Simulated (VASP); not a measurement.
## SrO: single point with LDA

Crystal: SrO.

```
CELL_PARAMETERS angstrom
0.00000 2.50702 2.54754
2.50702 0.00000 2.54754
2.50702 2.50702 0.00000
ATOMIC_POSITIONS crystal
Sr 0.00000 0.00000 0.00000
O 0.50000 0.50000 0.50000
```

This cell differs from its parent crystal: strained cell.

| Quantity | Value |
| --- | --- |
| Program | VASP 6.6.1 |
| Task | single point |
| Functional | LDA |
| Potentials or basis | VASP PAW LDA potentials, release 64 (Sr_sv, O) |
| Cutoff | 600 eV |
| k mesh | 6 × 6 × 6 |
| Occupations | gaussian, width 0.02 eV |
| Spin | no spin polarisation |
| Dipole correction | no |
| Further INCAR settings | ALGO = Normal; EDIFF = 1e-06; NBANDS = 15 |

The pressure is 2.3 GPa and the band gap on the k mesh is 3.00 eV (least direct gap 3.03 eV).

Stress tensor (GPa, compression positive):
```
3.28 0.00 0.00
0.00 3.28 0.00
0.00 0.00 0.48
```

Levels at points of the mesh, in eV from the valence-band top:
```
           k point  band 5  band 6  band 7  band 8  band 9  band 10  band 11  band 12
(0.00, 0.00, 0.00)  -13.57   -0.07    0.00    0.00    4.20     6.11     6.25     6.25
(0.50, 0.00, 0.00)  -12.24   -2.39   -1.31   -1.31    6.68     8.72     9.11     9.14
(0.50, 0.50, 0.00)  -14.01   -0.41   -0.04   -0.04    3.06     8.20    10.57    10.65
(0.50, 0.00, 0.50)  -14.03   -0.29   -0.12   -0.03    3.00     8.20    10.56    10.70
```

Run time: 23 s on 1 thread of Intel(R) Xeon(R) Processor (Emerald Rapids) (shared host), peak memory 0.16 GiB.

Caveat: the cell differs from its parent crystal (strained cell). A k mesh can miss the band edges.
